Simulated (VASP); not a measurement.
Here is a VASP 6.6.1 calculation.

Contents of INCAR:

```
ALGO     = Normal         # electronic algorithm
EDIFF    = 1E-6           # SCF threshold, eV
ENCUT    = 500            # plane-wave cutoff, eV
GGA      = PS             # functional
GGA_COMPAT= F            
ISIF     = 2              # what is computed and relaxed
ISMEAR   = -1             # smearing method
LASPH    = T              # aspherical terms in the spheres
LCHARG   = F              # write CHGCAR
LREAL    = F              # projectors in reciprocal space
LWAVE    = F              # write WAVECAR
NBANDS   = 10             # bands
NELM     = 120            # most SCF steps
PREC     = Accurate       # precision mode
SIGMA    = 0.05           # smearing width, eV
```

Contents of KPOINTS:

```
k-points
0
Gamma
  18 18 18
```

The input POSCAR:

```
Na
1.0
   -1.7015216159      1.7015216159      1.7015216159
    1.7015216159     -1.7015216159      1.7015216159
    1.7015216159      1.7015216159     -1.7015216159
Na
1
Direct
    0.0000000000      0.0000000000      0.0000000000
```

Potentials or basis: VASP PAW PBE potentials, release 64 (Na_pv).

Command:

```bash
$ cat potpaw_PBE.64/Na_pv/POTCAR > POTCAR
$ mpirun -np 1 vasp_std > vasp.out
```

(1) Estimate the band gap on the k mesh.

(2) What does it give for the pressure?

Results:

(1) zero (an odd number of electrons rules out a gap without spin polarisation).

(2) 14.8 GPa.

Caveat: the cell stands under pressure; the PAW data sets were made with another functional, which shifts forces and pressure a little.

The PBEsol single point behind this took 14 s on one MPI rank of Intel Xeon (Emerald Rapids). The host was shared with other jobs, which can slow a run.
